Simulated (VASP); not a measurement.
## Ni3Ge: single point with r2SCAN

The system is Ni3Ge.

```
CELL_PARAMETERS angstrom
3.49213 0.03304 0.01335
0.03304 3.51891 -0.03450
0.01335 -0.03450 3.51994
ATOMIC_POSITIONS crystal
Ni 0.47395 0.02326 0.51244
Ni 0.97756 0.46256 0.49582
Ni 0.46633 0.50021 0.96366
Ge 0.99678 0.02759 0.99531
```

```json
{"Program": "VASP 6.6.1", "Task": "single point", "Functional": "r2SCAN", "Potentials or basis": "VASP PAW PBE potentials, release 64 (Ni_sv_GW, Ge_d)", "Cutoff": "760 eV", "k mesh": "2 × 2 × 2", "Occupations": "gaussian, width 0.1 eV", "Spin": "no spin polarisation"}
```

```json
{
  "Pressure": "7.4 GPa",
  "Largest force": "2.842 eV/Å",
  "Band gap on the k mesh": "zero (bands 34 and 35 overlap by 0.22 eV)"
}
```

Forces in eV/Å, atoms in the order of the input:
```
Ni   0.725 -2.254 -1.572
Ni  -0.521  2.545 -0.769
Ni   0.748  1.397  2.089
Ge  -0.951 -1.688  0.252
```

Stress tensor (GPa, compression positive):
```
 8.73 -2.07 -1.32
-2.07  5.66  4.42
-1.32  4.42  7.81
```

Levels at points of the mesh, in eV from the Fermi level:
| k point | band 31 | band 32 | band 33 | band 34 | band 35 | band 36 |
| --- | --- | --- | --- | --- | --- | --- |
| (0.00, 0.00, 0.00) | -0.60 | -0.28 | -0.03 | 0.01 | 0.02 | 0.03 |
| (0.50, 0.00, 0.00) | -1.10 | -1.06 | -0.72 | 0.01 | 4.00 | 4.16 |
| (0.00, 0.50, 0.00) | -1.24 | -0.98 | -0.74 | 0.01 | 3.80 | 3.89 |
| (0.50, 0.50, 0.00) | -1.23 | -1.11 | -0.84 | -0.82 | 0.62 | 0.76 |
| (0.00, 0.00, 0.50) | -1.24 | -1.12 | -0.69 | 0.01 | 3.69 | 4.08 |
| (0.50, 0.00, 0.50) | -1.19 | -1.17 | -0.90 | -0.77 | 0.64 | 0.69 |
| (0.00, 0.50, 0.50) | -1.14 | -1.11 | -0.95 | -0.84 | 0.58 | 0.78 |
| (0.50, 0.50, 0.50) | -1.22 | -1.17 | -0.56 | -0.28 | -0.20 | -0.07 |

It took 2.2 min on 1 thread of AMD EPYC 7R13 Processor (Zen 3), on a shared host, peak memory 0.17 GiB.

Caveat: the k points lie up to 0.90 Å⁻¹ apart, too coarse for converged energies, forces and pressures; the PAW data sets were made with another functional, which shifts forces and pressure a little. Spin polarisation is off, so any magnetic state and its effect on volume and gap are missing.
